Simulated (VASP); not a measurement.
Write the native input for VASP 6.6.1 that does the following.

```
Task                   : single point
Functional             : PBE
Potentials or basis    : VASP PAW PBE potentials, release 64 (Si, S)
Cutoff                 : 500 eV
k mesh                 : 4 × 4 × 4
Occupations            : gaussian, width 0.01 eV
Spin                   : no spin polarisation
Dipole correction      : no
Further INCAR settings : ALGO = Normal; EDIFF = 1e-06; NBANDS = 15
```

The structure of SiS2 lies in POSCAR:

```
SiS2
1.0
    1.6132406155      0.9314049037      5.8313386724
   -1.6132406155      0.9314049037      5.8313386724
    0.0000000000     -1.8628098073      5.8313386724
Si S
1 2
Direct
    0.0000000000      0.0000000000      0.0000000000
    0.2596321463      0.2596321463      0.2596321463
    0.7403678537      0.7403678537      0.7403678537
```

This cell differs from its parent crystal: volume changed by -5%.

The input as run:

INCAR

```
PREC = Accurate
ENCUT = 500
EDIFF = 1E-6
ISMEAR = 0
SIGMA = 0.01
LREAL = False
LASPH = True
NELM = 120
ALGO = Normal
ISIF = 2
LWAVE = False
LCHARG = False
GGA = PE
NBANDS = 15
GGA_COMPAT = False
```

KPOINTS

```
Automatic mesh
0
Gamma
  4 4 4
```

Potentials or basis: VASP PAW PBE potentials, release 64 (Si, S).

The run is started by

```bash
$ cat potpaw_PBE.64/Si/POTCAR potpaw_PBE.64/S/POTCAR > POTCAR
$ mpirun -np 1 vasp_std > vasp.out
```

It gave:

```json
{
  "Pressure": "8.7 GPa",
  "Largest force": "0.552 eV/Å",
  "Band gap on the k mesh": "1.40 eV, indirect (least direct gap 1.85 eV)"
}
```

Caveat: the k points lie up to 0.57 Å⁻¹ apart.

It took 73 s on 1 thread of Intel Xeon 8259CL (shared host), peak memory 0.29 GiB.
